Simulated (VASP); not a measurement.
Co:

```
Co
1.0
     2.39957    0.00000    0.00000
    -1.19978    2.07809    0.00000
     0.00000    0.00000    3.86569
Co
2
Direct
  0.33333 0.66667 0.25000
  0.66667 0.33333 0.75000
```

Base run:

```yaml
Program: VASP 6.6.1
Functional: LDA
Potentials_or_basis: VASP PAW LDA potentials, release 64 (Co)
Cutoff: 520 eV
k_mesh: 15 × 15 × 8
Occupations: fermi-dirac, width 0.01 eV
Spin: no spin polarisation
```

Its results: band gap on the k mesh zero (bands 9 and 10 overlap by 1.74 eV); pressure -1.9 GPa.

Q: The run is repeated on the same cell with these changes: occupations from fermi-dirac, width 0.01 eV to fermi-dirac, width 0.2 eV. What comes out?

A: Band gap on the k mesh zero (bands 9 and 10 overlap by 1.74 eV); pressure 1.2 GPa.

Caveats: the run has no spin polarisation.

Run times: of two timed runs behind this (LDA single point; inputs of 2 atoms), the shorter took 49 s of wall time and the longer 74 s, on one MPI rank of AMD EPYC 7R13. The hosts were shared, so the times are rough.
